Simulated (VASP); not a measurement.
Set up this calculation in VASP 6.6.1, as the native input.

| Property | Result |
| --- | --- |
| Task | single point |
| Functional | PBE |
| Potentials or basis | VASP PAW PBE potentials, release 64 (Nb_sv, C) |
| Cutoff | 600 eV |
| k mesh | 14 × 14 × 14 |
| Occupations | gaussian, width 0.05 eV |
| Spin | non-collinear spin, zero start, spin-orbit coupling |
| Starting moments | [[0.0, 0.0, 0.0], [0.0, 0.0, 0.0]] μB |
| Dipole correction | no |
| Further INCAR settings | ALGO = Normal; EDIFF = 1e-06; NBANDS = 29 |

The structure of NbC lies in POSCAR:

```
NbC
1.0
    0.0000000000      2.2424845985      2.2424845985
    2.2424845985      0.0000000000      2.2424845985
    2.2424845985      2.2424845985      0.0000000000
Nb C
1 1
Direct
    0.0000000000      0.0000000000      0.0000000000
    0.5000000000      0.5000000000      0.5000000000
```

One way to write it, as run:

INCAR

```
ALGO = Normal ; EDIFF = 1E-6
ENCUT = 600 ; GGA = PE
GGA_COMPAT = False ; ISIF = 2
ISMEAR = 0 ; LASPH = True
LCHARG = False ; LMAXMIX = 4
LNONCOLLINEAR = True ; LORBIT = 11
LORBMOM = True ; LREAL = False
LSORBIT = True ; LWAVE = False
MAGMOM = 0 0 0 0 0 0 ; NBANDS = 29
NELM = 200 ; PREC = Accurate
SIGMA = 0.05
```

KPOINTS

```
k-points
0
Gamma
  14 14 14
```

Potentials or basis: VASP PAW PBE potentials, release 64 (Nb_sv, C).

The run is started by

```console
$ cat potpaw_PBE.64/Nb_sv/POTCAR potpaw_PBE.64/C/POTCAR > POTCAR
$ mpirun -np 1 vasp_ncl > vasp.out
```

It gave:

The pressure is -0.5 GPa, the net moment is 0.00 μB per cell and the valence electrons inside the program's atomic spheres are Nb 10.63; C 2.41.

Wall time 8.4 min on 1 thread of Oxide Virtual Turin-like Processor, on a shared host, peak memory 0.29 GiB.
